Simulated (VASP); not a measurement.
# B3N2Cl (P4/mmm) in VASP: a series of runs, part 2 of 3

VASP 6.6.1. Earlier steps stand in the parts before.

## 3. Single point, PBE

This run uses another cell than the first one, of 11.14 Å³/atom.

Input file INCAR:

```
SYSTEM = B3N2Cl
ALGO = Normal
EDIFF = 1E-6
ENCUT = 520
GGA = PE
ISIF = 2
ISMEAR = 0
LASPH = .TRUE.
LCHARG = .TRUE.
LELF = .TRUE.
LREAL = .FALSE.
LVHAR = .TRUE.
LWAVE = .FALSE.
NBANDS = 22
NELM = 60
PREC = Accurate
SIGMA = 0.1
```

Input file KPOINTS:

```
k-points
0
G
  6 6 2
  0 0 0
```

Input file POSCAR:

```
B3N2Cl
1.0
    2.4068825005      0.0000000000      0.0000000000
    0.0000000000      2.4068825005      0.0000000000
    0.0000000000      0.0000000000     11.5361047327
B N Cl
3 2 1
Direct
    0.5000000000      0.5000000000      0.3496514720
    0.5000000000      0.5000000000      0.5000000000
    0.5000000000      0.5000000000      0.6503485280
    0.0000000000      0.0000000000      0.3320106819
    0.0000000000      0.0000000000      0.6679893181
    0.0000000000      0.0000000000      0.0000000000
```

Potentials or basis: VASP PAW PBE potentials, release 64 (B, N, Cl).

On the command line:

```console
$ cat potpaw_PBE.64/B/POTCAR potpaw_PBE.64/N/POTCAR potpaw_PBE.64/Cl/POTCAR > POTCAR
$ mpirun -np 1 vasp_std > vasp.out
```

Wall time 45 s (1 thread of Intel Xeon 6975P-C (Granite Rapids), shared host); peak memory 0.18 GiB.

It converged, with:

```yaml
Free_energy: -32.0878 eV
Pressure: 0.0 GPa
Largest_force: 0.006 eV/Å
Band_gap_on_the_k_mesh: zero (bands 13 and 14 overlap by 2.87 eV)
```

Forces on the atoms (eV/Å):
```
B    0.000  0.000 -0.006
B    0.000  0.000  0.000
B    0.000  0.000  0.006
N    0.000  0.000  0.003
N    0.000  0.000 -0.003
Cl   0.000  0.000  0.000
```

Stress tensor (GPa, compression positive):
```
-0.08  0.00  0.00
 0.00 -0.08  0.00
 0.00  0.00  0.24
```

Levels at points of the mesh, in eV from the Fermi level:
| k point | band 10 | band 11 | band 12 | band 13 | band 14 | band 15 | band 16 | band 17 |
| --- | --- | --- | --- | --- | --- | --- | --- | --- |
| (0.00, 0.00, 0.00) | -2.73 | -2.14 | 0.83 | 1.78 | 1.78 | 5.33 | 6.37 | 6.49 |
| (0.50, 0.00, 0.00) | -2.74 | -2.27 | 0.23 | 0.24 | 0.57 | 3.22 | 5.71 | 6.28 |
| (0.50, 0.50, 0.00) | -4.43 | -3.45 | -0.91 | -0.67 | -0.40 | -0.36 | -0.36 | 1.31 |
| (0.00, 0.00, 0.50) | -2.73 | -2.03 | 0.72 | 1.78 | 1.78 | 5.56 | 5.93 | 6.91 |
| (0.50, 0.00, 0.50) | -2.59 | -2.44 | 0.23 | 0.24 | 0.59 | 3.22 | 5.71 | 5.80 |
| (0.50, 0.50, 0.50) | -4.43 | -3.45 | -0.95 | -0.54 | -0.49 | -0.36 | -0.36 | 1.31 |

Caveat: the k points lie up to 0.44 Å⁻¹ apart, too coarse for converged energies and pressures of a metal; this functional lacks dispersion, which binds layers or chains, so the pressure and a relaxed spacing across them are unreliable.

## 4. Relaxation of cell and atoms, PBE

Input file INCAR:

```
SYSTEM = B3N2Cl
PREC = Accurate ; ENCUT = 600
EDIFF = 1E-7 ; ISMEAR = 0
SIGMA = 0.1 ; LREAL = .False.
LASPH = .True. ; NELM = 80
ALGO = Normal ; ISIF = 3
LWAVE = .False. ; LCHARG = .False.
GGA = PE ; IBRION = 2
NSW = 90 ; EDIFFG = -0.04
```

Input file KPOINTS:

```
regular mesh
0
Gamma
  6 6 2
  0 0 0
```

Input file POSCAR:

```
B3N2Cl
1.0
    2.8342811000      0.0000000000      0.0000000000
    0.0000000000      2.8342811000      0.0000000000
    0.0000000000      0.0000000000      8.4736735300
B N Cl
3 2 1
Direct
    0.5000000000      0.5000000000      0.1837450000
    0.5000000000      0.5000000000      0.5000000000
    0.5000000000      0.5000000000      0.8162550000
    0.0000000000      0.0000000000      0.3342649900
    0.0000000000      0.0000000000      0.6657350100
    0.0000000000      0.0000000000      0.0000000000
```

Potentials or basis: VASP PAW PBE potentials, release 64 (B, N, Cl).

On the command line:

```console
$ cat potpaw_PBE.64/B/POTCAR potpaw_PBE.64/N/POTCAR potpaw_PBE.64/Cl/POTCAR > POTCAR
$ mpirun -np 1 vasp_std > vasp.out
```

OUTCAR:

```text
SYSTEM = B3N2Cl
   PREC = Accurate
   ENCUT = 600
   EDIFF = 1E-7
   ISMEAR = 0
   LREAL = .False.
   LASPH = .True.
   NELM = 80
   ISIF = 3
   GGA = PE
   IBRION = 2
   NSW = 90
   EDIFFG = -0.04

 ion  position               nearest neighbor table
   1  0.500  0.500  0.184-
   2  0.500  0.500  0.500-
   3  0.500  0.500  0.816-
   4  0.000  0.000  0.334-
   5  0.000  0.000  0.666-
   6  0.000  0.000  0.000-

  LATTYP: Found a simple tetragonal cell.
 ALAT       =     2.8342811000
 C/A-ratio  =     2.9897082297

  Lattice vectors:

 A1 = (   2.8342811000,   0.0000000000,   0.0000000000)
 A2 = (   0.0000000000,   2.8342811000,   0.0000000000)
 A3 = (   0.0000000000,   0.0000000000,   8.4736735300)

Analysis of symmetry for initial positions (statically):
=====================================================================
 Subroutine PRICEL returns:
 Original cell was already a primitive cell.

 Routine SETGRP: Setting up the symmetry group for a
 simple tetragonal supercell.

 Subroutine GETGRP returns: Found 16 space group operations
 (whereof 16 operations were pure point group operations)
 out of a pool of 16 trial point group operations.

The static configuration has the point symmetry D_4h.

Analysis of symmetry for dynamics (positions and initial velocities):
=====================================================================
 Subroutine PRICEL returns:
 Original cell was already a primitive cell.

 Routine SETGRP: Setting up the symmetry group for a
 simple tetragonal supercell.

 Subroutine GETGRP returns: Found 16 space group operations
 (whereof 16 operations were pure point group operations)
 out of a pool of 16 trial point group operations.

The dynamic configuration has the point symmetry D_4h.

 Subroutine INISYM returns: Found 16 space group operations
 (whereof 16 operations are pure point group operations),
 and found     1 'primitive' translations

----------------------------------------------------------------------------------------

                                     Primitive cell

  volume of cell :      68.0703

  direct lattice vectors                    reciprocal lattice vectors
     2.834281100  0.000000000  0.000000000     0.352823155  0.000000000  0.000000000
     0.000000000  2.834281100  0.000000000     0.000000000  0.352823155  0.000000000
     0.000000000  0.000000000  8.473673530     0.000000000  0.000000000  0.118012571

  length of vectors
     2.834281100  2.834281100  8.473673530     0.352823155  0.352823155  0.118012571

  position of ions in fractional coordinates (direct lattice)
     0.500000000  0.500000000  0.183745000
     0.500000000  0.500000000  0.500000000
     0.500000000  0.500000000  0.816255000
     0.000000000  0.000000000  0.334264990
     0.000000000  0.000000000  0.665735010
     0.000000000  0.000000000  0.000000000

  ion indices of the primitive-cell ions
   primitive index   ion index
                 1           1
                 2           2
                 3           3
                 4           4
                 5           5
                 6           6

----------------------------------------------------------------------------------------

 KPOINTS: regular mesh

Automatic generation of k-mesh.
 Grid dimensions read from file:
[... 50 lines left out ...]
 SYSTEM =  B3N2Cl
   PREC   = accura    normal or accurate (medium, high low for compatibility)
   ISTART =      0    job   : 0-new  1-cont  2-samecut
   ICHARG =      2    charge: 1-file 2-atom 10-const
   ISPIN  =      1    spin polarized calculation?
   LNONCOLLINEAR =      F non collinear calculations
   LSORBIT =      F    spin-orbit coupling
   LASPH  =      T    aspherical Exc in radial PAW
   ENCUT  =  600.0 eV  44.10 Ry    6.64 a.u.   5.66  5.66 16.92*2*pi/ulx,y,z
   NELM   =     80;   NELMIN=  2; NELMDL= -5     # of ELM steps
   EDIFF  = 0.1E-06   stopping-criterion for ELM
   LREAL  =      F    real-space projection
   EDIFFG = -.4E-01   stopping-criterion for IOM
   NSW    =     90    number of steps for IOM
   IBRION =      2    ionic relax: 0-MD 1-quasi-New 2-CG
   NFREE  =      1    steps in history (QN), initial steepest desc. (CG)
   ISIF   =      3    stress and relaxation
   ISYM   =      2    0-nonsym 1-usesym 2-fastsym
   POTIM  = 0.5000    time-step for ionic-motion
   TEBEG  =    0.0;   TEEND  =   0.0 temperature during run
   PSTRESS=    0.0 pullay stress
   NELECT =      26.0000    total number of electrons
   NUPDOWN=      -1.0000    fix difference up-down
   EMIN   =  10.00;   EMAX   =-10.00  energy-range for DOS
   EFERMI =   0.00;   METHOD = LEGACY
   ISMEAR =     0;   SIGMA  =   0.10  broadening in eV -4-tet -1-fermi 0-gaus
   EFERMI_NEDOS =   21; number of points for ismear=-14 and -15
   IALGO  =     38    algorithm
   IMIX   =      4    mixing-type and parameters
     AMIX     =   0.40;   BMIX     =  1.00
     AMIX_MAG =   1.60;   BMIX_MAG =  1.00
  volume/ion in A,a.u.               =      11.35        76.56
  Fermi-wavevector in a.u.,A,eV,Ry     =   1.187809  2.244634 19.196340  1.410891
  Thomas-Fermi vector in A             =   2.323953
   LORBIT       =      0    0 simple, 1 ext, 2 COOP (PROOUT), +10 PAW based schemes
   GGA     = PE    functional components
   LHFCALC =     F    Hartree Fock is set to
   AEXX    =    0.0000 exact exchange contribution
   IVDW    =     0    specifies the selected vdW correction
   LEPSILON=     F    determine dielectric tensor
   LRPA    =     F    only Hartree local field effects (RPA)
 conjugate gradient relaxation of ions
 non-spin polarized calculation
 Gauss-broadening in eV      SIGMA  =   0.10
  energy-cutoff  :      600.00
  volume of cell :       68.07
 maximum number of plane-waves:      2300
 NGX is ok and might be reduce to    24

--------------------------------------- Ionic step        1  -------------------------------------------

 number of electron      26.0000000 magnetization

 Free energy of the ion-electron system (eV)
  ---------------------------------------------------
  ext. energy  EPLUGINS =         0.00000000
  ---------------------------------------------------
  free energy    TOTEN  =       -21.18114265 eV

  energy without entropy =      -21.16169988  energy(sigma->0) =      -21.17142127

------------------------ aborting loop because EDIFF is reached ----------------------------------------

  FORCE on cell =-STRESS in cart. coord.  units (eV):
  Direction    XX          YY          ZZ          XY          YZ          ZX
  --------------------------------------------------------------------------------------
  -------------------------------------------------------------------------------------
  Total       -8.9960340     -8.9960340     -7.1541932      0.0000000      0.0000000     -0.0000000
  in kB     -211.7405821   -211.7405821   -168.3889837      0.0000000      0.0000000     -0.0000000
  external PRESSURE =    -197.2900493 kB  Pullay stress =       0.0000000 kB
[... 101 lines left out ...]
  FREE ENERGIE OF THE ION-ELECTRON SYSTEM (eV)
  ---------------------------------------------------
  free  energy   TOTEN  =       -24.0704013549 eV

  energy  without entropy=      -24.0561954777  energy(sigma->0) =      -24.06329842

 E-fermi :  10.1736     XC(G=0): -12.8406

 val. band max:       10.1717700722   @ k =   0.5000   0.5000   0.0000
 cond. band min:      10.1837017516   @ k =   0.5000   0.1667   0.0000
 fundamental gap:      0.0119316794
 Fermi energy:        10.1735793617

 k-point     1 :       0.0000    0.0000    0.0000
  band No.  band energies     occupation
      1     -12.0519      2.00000
      2     -10.8077      2.00000
      3      -9.8876      2.00000
      4      -1.3103      2.00000
      5      -0.6587      2.00000
      6       5.2992      2.00000
[... 377 lines left out ...]
      4      -1.4396      2.00000
      5      -1.4396      2.00000
      6      -0.7389      2.00000
[... 9 lines left out ...]
     16       9.9148      1.99975
     17      10.4136      0.00069

[... ionic steps 4 to 33 ...]

--------------------------------------- Ionic step       34  -------------------------------------------

 number of electron      25.9999997 magnetization

------------------------ aborting loop because EDIFF is reached ----------------------------------------
[... 75 lines left out ...]
--------------------------------------- Ionic step       36  -------------------------------------------

 number of electron      26.0000000 magnetization

 Free energy of the ion-electron system (eV)
  ---------------------------------------------------
  ext. energy  EPLUGINS =         0.00000000
  ---------------------------------------------------
  free energy    TOTEN  =       -32.05292099 eV

  energy without entropy =      -32.03977032  energy(sigma->0) =      -32.04634565

 E-fermi :   4.5884     XC(G=0): -10.4633

 val. band max:        4.5237632416   @ k =   0.3333   0.0000   0.5000
 cond. band min:       4.6712684618   @ k =   0.3333   0.0000   0.5000
 fundamental gap:      0.1475052202
 Fermi energy:         4.5884034538

 k-point     1 :       0.0000    0.0000    0.0000
  band No.  band energies     occupation
      1     -14.6036      2.00000
      2     -14.4176      2.00000
      3     -13.8269      2.00000
      4      -6.1624      2.00000
      5      -3.2291      2.00000
      6      -0.6646      2.00000
[... 422 lines left out ...]
  FREE ENERGIE OF THE ION-ELECTRON SYSTEM (eV)
  ---------------------------------------------------
  free  energy   TOTEN  =       -32.0529209899 eV

  energy  without entropy=      -32.0397703198  energy(sigma->0) =      -32.04634565

 reached required accuracy - stopping structural energy minimisation
```

It took 17 min on 1 thread of Intel Xeon 6975P-C (Granite Rapids), shared host; peak memory 0.21 GiB.

What came out:

```
Free energy                           : -32.0529 eV
Relaxed volume                        : 10.27 Å³/atom
Relaxed cell                          : a = 2.386 Å, b = 2.386 Å, c = 10.830 Å, α = 90.00°, β = 90.00°, γ = 90.00°
Space group after relaxing (to 0.1 Å) : P4/mmm (No. 123)
Pressure after relaxing               : -0.1 GPa
Largest force after relaxing          : 0.024 eV/Å
Band gap on the k mesh                : zero (bands 13 and 14 overlap by 2.95 eV)
```

Forces on the atoms (eV/Å):
```
B    0.000  0.000  0.002
B    0.000  0.000  0.000
B    0.000  0.000 -0.002
N    0.000  0.000  0.024
N    0.000  0.000 -0.024
Cl   0.000  0.000  0.000
```

Final structure:
```xyz
6
Lattice="2.3857 0.0000 0.0000 0.0000 2.3857 0.0000 0.0000 0.0000 10.8303" Properties=species:S:1:pos:R:3 pbc="T T T"
B     1.1928    1.1928    3.6219
B     1.1928    1.1928    5.4152
B     1.1928    1.1928    7.2084
N     0.0000    0.0000    3.4205
N     0.0000    0.0000    7.4098
Cl    0.0000    0.0000    0.0000
```

Caveat: the k points lie up to 0.44 Å⁻¹ apart in the final cell, too coarse for converged energies and pressures of a metal; a cell axis changed by over 15 % at a fixed basis, so the end point is rough; this functional lacks dispersion, which binds layers or chains, so the pressure and a relaxed spacing across them are unreliable.

(Continued in part 3 of 3.)

The gap in the log of VASP goes by the Fermi energy; the results here count the filled bands.